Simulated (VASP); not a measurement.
TiAl3, 32 atoms in the cell. It takes space group I4/mmm (No. 139, tetragonal). Conventional cell: a = 3.845 Å, b = 3.845 Å, c = 8.624 Å, α = 90.00°, β = 90.00°, γ = 90.00°. Ti (site symmetry 4/mmm) has 12 Al at 2.72 to 2.89 Å within 3.6 Å. Al (site symmetry 4/mmm) has 4 Ti at 2.72 Å and 8 Al at 2.89 Å within 3.6 Å. Within 3.6 Å of Al (site symmetry -4m2) lie 8 Al at 2.72 to 2.89 Å and 4 Ti at 2.89 Å. 

```yaml
Program: VASP 6.6.1
Task: single point
Functional: PBE
Potentials_or_basis: VASP PAW PBE potentials, release 64 (Ti_sv, Al)
Cutoff: 500 eV
k_mesh: 1 × 1 × 1
Occupations: methfessel-paxton, width 0.1 eV
Spin: no spin polarisation
Dipole_correction: no
Further_INCAR_settings: LREAL = Auto; ALGO = Normal; EDIFF = 1e-06; NBANDS = 106
```

Potentials or basis: VASP PAW PBE potentials, release 64 (Ti_sv, Al).

The run is started by

```bash
$ cat potpaw_PBE.64/Ti_sv/POTCAR potpaw_PBE.64/Al/POTCAR > POTCAR
$ mpirun -np 1 vasp_gam > vasp.out
```

Hardware: 1 thread of Intel Xeon 8481C, on a shared host.

**Question.** How long does it take, and how much memory?

**Answer.** Wall time 93 s on 1 thread of Intel Xeon 8481C, with other jobs on the host, peak memory 0.42 GiB. Counts: scf iterations 15, k points 1.
